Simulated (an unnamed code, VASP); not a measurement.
# Bi2TeO3: VASP beside the unnamed code

```
Bi Te O
1.0
     3.56998    0.00000    0.00000
    -1.78499    3.09169    0.00000
     0.00000    0.00000   12.34036
Bi Te O
2 1 3
Cartesian
  0.0000 2.0611 7.8039
  1.7850 1.0306 4.5365
  0.0000 0.0000 0.0000
  0.0000 0.0000 6.1702
  0.0000 2.0611 3.5809
  1.7850 1.0306 8.7594
```

Change from the starting cell: species swapped into the In3SbTe2 type (P-3m1, No. 164).

Alike in both runs: functional PBE; k mesh 6 × 6 × 2; occupations gaussian, width 0.1 eV; no spin polarisation.

The unnamed code relaxed the structure, and its values are those at the end. VASP's run is a single point on that final structure, the one shown.

|  | VASP | unnamed code |
| --- | --- | --- |
| version | VASP 6.6.1 | unnamed code |
| potentials or method | VASP PAW PBE potentials, release 64 (Bi_d, Te, O) | scalar-relativistic, plane waves, PAW |
| plane-wave cutoff (eV) | 520 | 420 |
| valence electrons in the cell | 54 | 64 |

|  | VASP | unnamed code | unnamed code less VASP |
| --- | --- | --- | --- |
| gap on the k mesh at the Fermi level (eV) | none | none | - |
| pressure (GPa) | 0.1 | 0.1 | -0.05 |
| rms of the force components (eV/Å) | 0.008 | 0.003 | -0.0055 |

A gap of «none» marks a metal or a gap that the smearing closes. VASP's potentials hold 54 valence electrons a cell and the unnamed code's 64, so a difference there can come from the potentials and not from the codes.

Neither program's run includes spin-orbit coupling.

Run times:

- unnamed code: 85 s of wall time on 1 thread of an Arm Neoverse V2, started by `dft run input.yaml --threads 1 --pin off --max-ram 2560MiB --backend cpu --events-out ev --progress --plain --runs-dir out`.

Each run was timed once on a shared host, so it is rough. The unnamed code's time covers its whole relaxation, of 21 steps. The unnamed code was a development build.
